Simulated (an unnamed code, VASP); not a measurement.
Two plane-wave programs on MgO

The input POSCAR:

```
MgO
1.0
    2.5918689390      0.0000000000      0.0000000000
    0.0000000000      2.5918689390      0.0000000000
    0.0000000000      0.0000000000      2.6163929594
Mg O
1 1
Direct
    0.0000000000      0.0000000000      0.0000000000
    0.5000000000      0.5000000000      0.5000000000
```

INCAR.step1

```
SYSTEM = MgO
  ALGO = Normal
  EDIFF = 1E-5
  ENCUT = 920
  GGA = PE
  GGA_COMPAT = .FALSE.
  ISMEAR = 0
  LASPH = .TRUE.
  LCHARG = .FALSE.
  LREAL = .FALSE.
  LWAVE = .TRUE.
  NBANDS = 15
  NELM = 120
  PREC = Accurate
  SIGMA = 0.01
```

The input INCAR.step2:

```
SYSTEM = MgO
  ALGO = Normal
  EDIFF = 1E-6
  ENCUT = 920
  GGA_COMPAT = .FALSE.
  ISIF = 2
  ISMEAR = 0
  ISTART = 1
  LASPH = .TRUE.
  LCHARG = .TRUE.
  LELF = .TRUE.
  LMIXTAU = .TRUE.
  LREAL = .FALSE.
  LVHAR = .TRUE.
  LWAVE = .FALSE.
  METAGGA = R2SCAN
  NBANDS = 15
  NELM = 120
  PREC = Accurate
  SIGMA = 0.01
```

File KPOINTS:

```
k-points
0
G
  10 10 10
  0 0 0
```

Input for the unnamed code:

```yaml
crystal:
  lattice:
    - [2.591868939, 0.0, 0.0]
    - [0.0, 2.591868939, 0.0]
    - [0.0, 0.0, 2.6163929594]
  atoms:
    - { symbol: Mg, position: [0.0, 0.0, 0.0] }
    - { symbol: O, position: [0.5, 0.5, 0.5] }
kpoints:
  mp_grid: { grid: [10, 10, 10] }
  band_path:
    path: [[0.0, 0.0, 0.0], [0.0, 0.5, 0.0], [0.5, 0.5, 0.0], [0.5, 0.5, 0.5]]
    npoints: 1
hamiltonian:
  xc: r2scan
scf:
  occupations: { method: fixed }
  n_extra_bands: 4
output:
  forces: true
  stress: true
  eigenvalues: true
```

Change from the starting cell: epitaxial_xy strain -1.2%.

Alike in both runs: task single point; functional r2SCAN; k mesh 10 × 10 × 10; no spin polarisation.

```csv
,VASP,unnamed code
version,VASP 6.6.1,unnamed code
potentials or method,"VASP PAW PBE potentials, release 64 (Mg_sv, O)","plane waves, PAW"
plane-wave cutoff (eV),920,500
occupations,"gaussian, width 0.01 eV",fixed
valence electrons in the cell,16,16
```

The unnamed code gave:

| Item | Value |
| --- | --- |
| gap on the k mesh at the Fermi level (eV) | 3.72 |
| pressure (GPa) | 4.5 |
| traceless stress, the component that is largest in VASP (GPa) | -4.58 |

**Question.** Estimate VASP's values.

**Answer.** gap on the k mesh at the Fermi level (eV): 3.74; pressure (GPa): 5.1; traceless stress, the component that is largest in VASP (GPa): -4.51.

VASP's potentials were made for PBE, not for r2SCAN.
